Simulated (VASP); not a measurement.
# GaN (P6_3mc) in VASP: further runs

The runs below take GaN through single point, with PBEsol.

Everything below comes from runs of VASP 6.6.1. Logs are shortened: lines on timing, memory, paths and dates and some standing lists are left out, and cuts for length are marked.

## (1) The cell of the first run

Symmetry: P6_3mc, No. 186, hexagonal system. Conventional cell: a = 3.537 Å, b = 3.537 Å, c = 4.887 Å, α = 90.00°, β = 90.00°, γ = 120.00°. Ga (site symmetry 3m) has 4 N at 1.96 to 2.10 Å within 2.6 Å. N (site symmetry 3m) has 4 Ga at 1.96 to 2.10 Å within 2.6 Å.

## (2) Single point, PBEsol

INCAR

```
ALGO     = Normal         # electronic algorithm
EDIFF    = 1E-6           # SCF threshold, eV
ENCUT    = 520            # plane-wave cutoff, eV
GGA      = PS             # functional
GGA_COMPAT= False        
ISIF     = 2              # what is computed and relaxed
ISMEAR   = -1             # smearing method
LASPH    = True           # aspherical terms in the spheres
LCHARG   = False          # write CHGCAR
LREAL    = False          # projectors in reciprocal space
LWAVE    = False          # write WAVECAR
NBANDS   = 26             # bands
NELM     = 120            # most SCF steps
PREC     = Accurate       # precision mode
SIGMA    = 0.05           # smearing width, eV
```

KPOINTS

```
k-points
0
Gamma
  6 6 4
```

POSCAR

```
GaN
1.0
    3.5369287890     -0.0000002887      0.0000000000
   -1.7684641445      3.0630703270      0.0000000000
    0.0000000000      0.0000000000      4.8874219264
Ga N
2 2
Direct
    0.6666670000      0.3333330000      0.4877720000
    0.3333330000      0.6666670000      0.9877720000
    0.3333330000      0.6666670000      0.3882280000
    0.6666670000      0.3333330000      0.8882280000
```

Potentials or basis: VASP PAW PBE potentials, release 64 (Ga_d, N).

Run with:

```bash
$ cat potpaw_PBE.64/Ga_d/POTCAR potpaw_PBE.64/N/POTCAR > POTCAR
$ mpirun -np 1 vasp_std > vasp.out
```

OUTCAR:

```text
EDIFF = 1E-6
   ENCUT = 520
   GGA = PS
   ISIF = 2
   ISMEAR = -1
   LASPH = True
   LREAL = False
   NELM = 120
   PREC = Accurate

 ion  position               nearest neighbor table
   1  0.667  0.333  0.488-   4 1.96   3 2.10   3 2.10   3 2.10
   2  0.333  0.667  0.988-   3 1.96   4 2.10   4 2.10   4 2.10
   3  0.333  0.667  0.388-   2 1.96   1 2.10   1 2.10   1 2.10
   4  0.667  0.333  0.888-   1 1.96   2 2.10   2 2.10   2 2.10

  LATTYP: Found a hexagonal cell.
 ALAT       =     3.5369287890
 C/A-ratio  =     1.3818264992

  Lattice vectors:

 A1 = (   3.5369287890,  -0.0000002887,   0.0000000000)
 A2 = (  -1.7684641445,   3.0630703270,   0.0000000000)
 A3 = (   0.0000000000,   0.0000000000,   4.8874219264)

Analysis of symmetry for initial positions (statically):
=====================================================================
 Subroutine PRICEL returns:
 Original cell was already a primitive cell.

 Routine SETGRP: Setting up the symmetry group for a
 hexagonal supercell.

 Subroutine GETGRP returns: Found 12 space group operations
 (whereof  6 operations were pure point group operations)
 out of a pool of 24 trial point group operations.

The static configuration has the point symmetry C_3v.
 The point group associated with its full space group is C_6v.

Analysis of symmetry for dynamics (positions and initial velocities):
=====================================================================
 Subroutine PRICEL returns:
 Original cell was already a primitive cell.

 Routine SETGRP: Setting up the symmetry group for a
 hexagonal supercell.

 Subroutine GETGRP returns: Found 12 space group operations
 (whereof  6 operations were pure point group operations)
 out of a pool of 24 trial point group operations.

The dynamic configuration has the point symmetry C_3v.
 The point group associated with its full space group is C_6v.

 Subroutine INISYM returns: Found 12 space group operations
 (whereof  6 operations are pure point group operations),
 and found     1 'primitive' translations

----------------------------------------------------------------------------------------

                                     Primitive cell

  volume of cell :      52.9497
[... 83 lines left out ...]
   ISPIN  =      1    spin polarized calculation?
   LNONCOLLINEAR =      F non collinear calculations
   LSORBIT =      F    spin-orbit coupling
   LASPH  =      T    aspherical Exc in radial PAW
   ENCUT  =  520.0 eV  38.22 Ry    6.18 a.u.   6.58  6.58  9.09*2*pi/ulx,y,z
   NELM   =    120;   NELMIN=  2; NELMDL= -5     # of ELM steps
   EDIFF  = 0.1E-05   stopping-criterion for ELM
   LREAL  =      F    real-space projection
   EDIFFG = 0.1E-04   stopping-criterion for IOM
   NSW    =      0    number of steps for IOM
   IBRION =     -1    ionic relax: 0-MD 1-quasi-New 2-CG
   NFREE  =      0    steps in history (QN), initial steepest desc. (CG)
   ISIF   =      2    stress and relaxation
   ISYM   =      2    0-nonsym 1-usesym 2-fastsym
   POTIM  = 0.5000    time-step for ionic-motion
   TEBEG  =    0.0;   TEEND  =   0.0 temperature during run
   PSTRESS=    0.0 pullay stress
   NELECT =      36.0000    total number of electrons
   NUPDOWN=      -1.0000    fix difference up-down
   EMIN   =  10.00;   EMAX   =-10.00  energy-range for DOS
   EFERMI =   0.00;   METHOD = LEGACY
   ISMEAR =    -1;   SIGMA  =   0.05  broadening in eV -4-tet -1-fermi 0-gaus
   EFERMI_NEDOS =   21; number of points for ismear=-14 and -15
   IALGO  =     38    algorithm
   IMIX   =      4    mixing-type and parameters
     AMIX     =   0.40;   BMIX     =  1.00
     AMIX_MAG =   1.60;   BMIX_MAG =  1.00
  volume/ion in A,a.u.               =      13.24        89.33
  Fermi-wavevector in a.u.,A,eV,Ry     =   1.439532  2.720321 28.194702  2.072252
  Thomas-Fermi vector in A             =   2.558377
   LORBIT       =      0    0 simple, 1 ext, 2 COOP (PROOUT), +10 PAW based schemes
   GGA     = PS    functional components
   LHFCALC =     F    Hartree Fock is set to
   AEXX    =    0.0000 exact exchange contribution
   IVDW    =     0    specifies the selected vdW correction
   LEPSILON=     F    determine dielectric tensor
   LRPA    =     F    only Hartree local field effects (RPA)
 non-spin polarized calculation
  energy-cutoff  :      520.00
  volume of cell :       52.95
 maximum number of plane-waves:      1448
 NGX is ok and might be reduce to    28

 number of electron      36.0000017 magnetization

 Free energy of the ion-electron system (eV)
  ---------------------------------------------------
  ext. energy  EPLUGINS =         0.00000000
  ---------------------------------------------------
  free energy    TOTEN  =       -25.12278120 eV

  energy without entropy =      -25.12275410  energy(sigma->0) =      -25.12276765

 E-fermi :   4.2332     XC(G=0): -11.1280

 val. band max:        3.9384671104   @ k =   0.0000   0.0000   0.0000
 cond. band min:       4.5268507084   @ k =   0.0000   0.0000   0.0000
 fundamental gap:      0.5883835980
 Fermi energy:         4.2331673667

 k-point     1 :       0.0000    0.0000    0.0000
  band No.  band energies     occupation
      1     -11.1247      2.00000
      2     -10.7102      2.00000
      3      -9.6733      2.00000
      4      -9.6733      2.00000
      5      -9.6356      2.00000
      6      -9.6260      2.00000
[... 598 lines left out ...]
     25      15.2111      0.00000
     26      15.2111      0.00000

------------------------ aborting loop because EDIFF is reached ----------------------------------------

  FORCE on cell =-STRESS in cart. coord.  units (eV):
  Direction    XX          YY          ZZ          XY          YZ          ZX
  --------------------------------------------------------------------------------------
  -------------------------------------------------------------------------------------
  Total       -9.5367653     -9.5367653      0.0299443      0.0000000     -0.0000000      0.0000000
  in kB     -288.5682735   -288.5682735      0.9060702      0.0000000     -0.0000000      0.0000000
  external PRESSURE =    -192.0768256 kB  Pullay stress =       0.0000000 kB

 VOLUME and BASIS-vectors are now :
 -----------------------------------------------------------------------------
  energy-cutoff  :      520.00
  volume of cell :       52.95
      direct lattice vectors                 reciprocal lattice vectors
     3.536928789 -0.000000289  0.000000000     0.282731179  0.163234892  0.000000000
    -1.768464145  3.063070327  0.000000000     0.000000027  0.326469829  0.000000000
     0.000000000  0.000000000  4.887421926     0.000000000  0.000000000  0.204606849

 POSITION                                       TOTAL-FORCE (eV/Angst)
 -----------------------------------------------------------------------------------
      1.76847      1.02102      2.38395         0.000000     -0.000000      0.010285
     -0.00000      2.04205      4.82766        -0.000000      0.000000      0.010285
     -0.00000      2.04205      1.89743         0.000000     -0.000000     -0.010285
      1.76847      1.02102      4.34115        -0.000000      0.000000     -0.010285
 -----------------------------------------------------------------------------------
    total drift:                               -0.001158      0.000669     -0.000356

  FREE ENERGIE OF THE ION-ELECTRON SYSTEM (eV)
  ---------------------------------------------------
  free  energy   TOTEN  =       -25.1227812015 eV

  energy  without entropy=      -25.1227541047  energy(sigma->0) =      -25.12276765
```

OSZICAR:

```text
N       E                     dE             d eps       ncg     rms          rms(c)
DAV:   1     0.272418372583E+03    0.27242E+03   -0.17474E+04  1150   0.243E+03
DAV:   2     0.734894043645E+01   -0.26507E+03   -0.24949E+03  1228   0.475E+02
DAV:   3    -0.271306133262E+02   -0.34480E+02   -0.33922E+02  1256   0.140E+02
DAV:   4    -0.284159255741E+02   -0.12853E+01   -0.12775E+01  1314   0.288E+01
DAV:   5    -0.284466317891E+02   -0.30706E-01   -0.30639E-01  1338   0.414E+00    0.961E+00
DAV:   6    -0.251536908543E+02    0.32929E+01   -0.86801E+00  1834   0.444E+01    0.323E+00
DAV:   7    -0.251675146093E+02   -0.13824E-01   -0.10282E+00  1170   0.826E+00    0.249E+00
DAV:   8    -0.251470727032E+02    0.20442E-01   -0.27828E-01  1592   0.397E+00    0.141E+00
DAV:   9    -0.251222550459E+02    0.24818E-01   -0.57099E-02  1578   0.333E+00    0.485E-01
DAV:  10    -0.251228302104E+02   -0.57516E-03   -0.12048E-02  1188   0.813E-01    0.125E-01
DAV:  11    -0.251228180023E+02    0.12208E-04   -0.11001E-03  1400   0.680E-01    0.913E-02
DAV:  12    -0.251227918523E+02    0.26150E-04   -0.15568E-04  1438   0.107E-01    0.736E-02
DAV:  13    -0.251227817737E+02    0.10079E-04   -0.31949E-05  1326   0.521E-02    0.152E-02
DAV:  14    -0.251227810629E+02    0.71074E-06   -0.12656E-05  1258   0.346E-02    0.768E-03
DAV:  15    -0.251227812015E+02   -0.13859E-06   -0.19525E-06   842   0.166E-02
   1 F= -.25122781E+02 E0= -.25122768E+02  d E =-.270968E-04
```

Wall time 54 s (1 thread of Intel Xeon 8481C, shared host); peak memory 0.18 GiB.

What came out:

```yaml
Free_energy: -25.1228 eV
Pressure: -19.2 GPa
Largest_force: 0.010 eV/Å
Band_gap_on_the_k_mesh: 0.59 eV
```

Forces in eV/Å, atoms in the order of the input:
```
Ga   0.000  0.000  0.010
Ga   0.000  0.000  0.010
N    0.000  0.000 -0.010
N    0.000  0.000 -0.010
```

Stress tensor (GPa, compression positive):
```
-28.86   0.00   0.00
  0.00 -28.86   0.00
  0.00   0.00   0.09
```

Caveat: the stress differs along the axes, from -29 to 0 GPa; semilocal functionals underestimate gaps, and a narrow one can read as zero; the PAW data sets were made with another functional, which shifts forces and pressure a little.

## (3) Single point, PBEsol

This run uses another cell than the first one, of 12.87 Å³/atom.

INCAR

```
SYSTEM = GaN
PREC = Accurate
ENCUT = 520
EDIFF = 1E-6
ISMEAR = -1
SIGMA = 0.05
LREAL = .False.
LASPH = .True.
NELM = 120
ALGO = Normal
ISIF = 2
LWAVE = .False.
LCHARG = .False.
GGA = PS
NBANDS = 26
GGA_COMPAT = .False.
```

KPOINTS

```
Automatic mesh
0
Gamma
  6 6 4
  0 0 0
```

POSCAR

```
GaN
1.0
    3.5369290000      0.0000000000      0.0000000000
   -1.7684640000      3.0630700000      0.0000000000
    0.0000000000      0.0000000000      4.7528180000
Ga N
2 2
Direct
    0.6666670000      0.3333330000      0.4996900000
    0.3333330000      0.6666670000      0.9996910000
    0.3333330000      0.6666670000      0.3763100000
    0.6666670000      0.3333330000      0.8763090000
```

Potentials or basis: VASP PAW PBE potentials, release 64 (Ga_d, N).

Run with:

```bash
$ cat potpaw_PBE.64/Ga_d/POTCAR potpaw_PBE.64/N/POTCAR > POTCAR
$ mpirun -np 1 vasp_std > vasp.out
```

OUTCAR:

```text
SYSTEM = GaN
   PREC = Accurate
   ENCUT = 520
   EDIFF = 1E-6
   ISMEAR = -1
   LREAL = .False.
   LASPH = .True.
   NELM = 120
   ISIF = 2
   GGA = PS

 ion  position               nearest neighbor table
   1  0.667  0.333  0.500-   4 1.79   3 2.12   3 2.12   3 2.12
   2  0.333  0.667  1.000-   3 1.79   4 2.12   4 2.12   4 2.12
   3  0.333  0.667  0.376-   2 1.79   1 2.12   1 2.12   1 2.12
   4  0.667  0.333  0.876-   1 1.79   2 2.12   2 2.12   2 2.12

  LATTYP: Found a hexagonal cell.
 ALAT       =     3.5369290000
 C/A-ratio  =     1.3437696940

  Lattice vectors:

 A1 = (   3.5369290000,   0.0000000000,   0.0000000000)
 A2 = (  -1.7684640000,   3.0630700000,   0.0000000000)
 A3 = (   0.0000000000,   0.0000000000,   4.7528180000)

Analysis of symmetry for initial positions (statically):
=====================================================================
 Subroutine PRICEL returns:
 Original cell was already a primitive cell.

 Routine SETGRP: Setting up the symmetry group for a
 hexagonal supercell.

 Subroutine GETGRP returns: Found 12 space group operations
 (whereof  6 operations were pure point group operations)
 out of a pool of 24 trial point group operations.
[... 164 lines left out ...]

 E-fermi :   4.4878     XC(G=0): -11.2425

 val. band max:        3.9208743475   @ k =   0.0000   0.0000   0.0000
 cond. band min:       4.9773104697   @ k =   0.0000   0.0000   0.0000
 fundamental gap:      1.0564361221
 Fermi energy:         4.4878392697

 k-point     1 :       0.0000    0.0000    0.0000
  band No.  band energies     occupation
      1     -11.3540      2.00000
      2     -10.7620      2.00000
      3      -9.4259      2.00000
      4      -9.4259      2.00000
      5      -9.3489      2.00000
      6      -9.3489      2.00000
[... 598 lines left out ...]
     25      16.2237      0.00000
     26      16.2238      0.00000

------------------------ aborting loop because EDIFF is reached ----------------------------------------

  FORCE on cell =-STRESS in cart. coord.  units (eV):
  Direction    XX          YY          ZZ          XY          YZ          ZX
  --------------------------------------------------------------------------------------
  -------------------------------------------------------------------------------------
  Total       -9.1366295     -9.1366273      9.2538826     -0.0000015      0.0000000      0.0000000
  in kB     -284.2903705   -284.2903027    287.9387523     -0.0000464      0.0000000      0.0000000
  external PRESSURE =     -93.5473069 kB  Pullay stress =       0.0000000 kB

 VOLUME and BASIS-vectors are now :
 -----------------------------------------------------------------------------
  energy-cutoff  :      520.00
  volume of cell :       51.49
      direct lattice vectors                 reciprocal lattice vectors
     3.536929000  0.000000000  0.000000000     0.282731149  0.163234878  0.000000000
    -1.768464000  3.063070000  0.000000000     0.000000000  0.326469849  0.000000000
     0.000000000  0.000000000  4.752818000     0.000000000  0.000000000  0.210401492

 POSITION                                       TOTAL-FORCE (eV/Angst)
 -----------------------------------------------------------------------------------
      1.76847      1.02102      2.37494         0.000000      0.000000     -2.450356
     -0.00000      2.04205      4.75135        -0.000000     -0.000000     -2.450356
     -0.00000      2.04205      1.78853         0.000000     -0.000000      2.450356
      1.76847      1.02102      4.16494        -0.000000     -0.000000      2.450356
 -----------------------------------------------------------------------------------
    total drift:                               -0.001291      0.000745     -0.000531

  FREE ENERGIE OF THE ION-ELECTRON SYSTEM (eV)
  ---------------------------------------------------
  free  energy   TOTEN  =       -24.7686804635 eV

  energy  without entropy=      -24.7686795320  energy(sigma->0) =      -24.76868000
```

stdout:

```text
POSCAR found type information on POSCAR GaN
 POSCAR found :  2 types and       4 ions
 scaLAPACK will be used
 -----------------------------------------------------------------------------
|                                                                             |
|                                                                             |
|     You enforced a specific xc type in the INCAR file but a different       |
|     I HOPE YOU KNOW WHAT YOU ARE DOING!                                     |
|                                                                             |
 -----------------------------------------------------------------------------

 LDA part: xc-table for (Slater+PW92), standard interpolation
 POSCAR, INCAR and KPOINTS ok, starting setup
 FFT: planning ... GRIDC
 FFT: planning ... GRID_SOFT
 FFT: planning ... GRID
 WAVECAR not read
 entering main loop
```

It took 33 s on 1 thread of Intel Xeon 8481C, shared host; peak memory 0.18 GiB.

What came out:

| Item | Value |
| --- | --- |
| Free energy | -24.7687 eV |
| Pressure | -9.4 GPa |
| Largest force | 2.450 eV/Å |
| Band gap on the k mesh | 1.06 eV |

Forces on the atoms (eV/Å):
```
Ga   0.000  0.000 -2.450
Ga   0.000  0.000 -2.450
N    0.000  0.000  2.450
N    0.000  0.000  2.450
```

Stress tensor (GPa, compression positive):
```
-28.43   0.00   0.00
  0.00 -28.43   0.00
  0.00   0.00  28.79
```

Levels at points of the mesh, in eV from the valence-band top:
| k point | band 16 | band 17 | band 18 | band 19 | band 20 | band 21 |
| --- | --- | --- | --- | --- | --- | --- |
| (0.00, 0.00, 0.00) | -0.02 | 0.00 | 0.00 | 1.06 | 2.01 | 7.89 |
| (0.50, 0.00, 0.00) | -2.99 | -2.07 | -0.41 | 3.47 | 4.76 | 6.84 |
| (0.00, 0.00, 0.50) | -0.83 | -0.83 | -0.83 | 3.18 | 3.18 | 8.36 |
| (0.50, 0.00, 0.50) | -1.84 | -1.02 | -1.02 | 4.07 | 4.07 | 7.42 |

Caveat: the stress differs along the axes, from -28 to 29 GPa; the PAW data sets were made with another functional, which shifts forces and pressure a little.
